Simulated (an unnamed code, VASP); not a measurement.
## One calculation of Re, two programs

```
Re
1.0
     2.91927    0.00000    0.00000
    -1.45964    2.52817    0.00000
     0.00000    0.00000    4.01422
Re
2
Direct
  0.33333 0.66667 0.25000
  0.66667 0.33333 0.75000
```

Alike in both runs: task single point; functional r2SCAN; k mesh 21 × 21 × 12; occupations gaussian, width 0.15 eV; no spin polarisation.

```csv
,VASP,unnamed code
version,VASP 6.6.1,unnamed code
potentials or method,"VASP PAW PBE potentials, release 64 (Re)","scalar-relativistic, plane waves, PAW"
plane-wave cutoff (eV),520,500
valence electrons in the cell,14,30
```

The unnamed code gave:

* gap on the k mesh at the Fermi level (eV): none
* pressure (GPa): 5.6
* traceless stress, the component that is largest in VASP (GPa): 33.60

Q: What did VASP give for the same quantities?

A: gap on the k mesh at the Fermi level (eV): none; pressure (GPa): 5.7; traceless stress, the component that is largest in VASP (GPa): 33.08.

VASP's potentials were made for PBE, not for r2SCAN. A gap of «none» marks a metal or a gap that the smearing closes. VASP's potentials hold 14 valence electrons a cell and the unnamed code's 30, so a difference there can come from the potentials and not from the codes.

Spin-orbit coupling is off throughout.
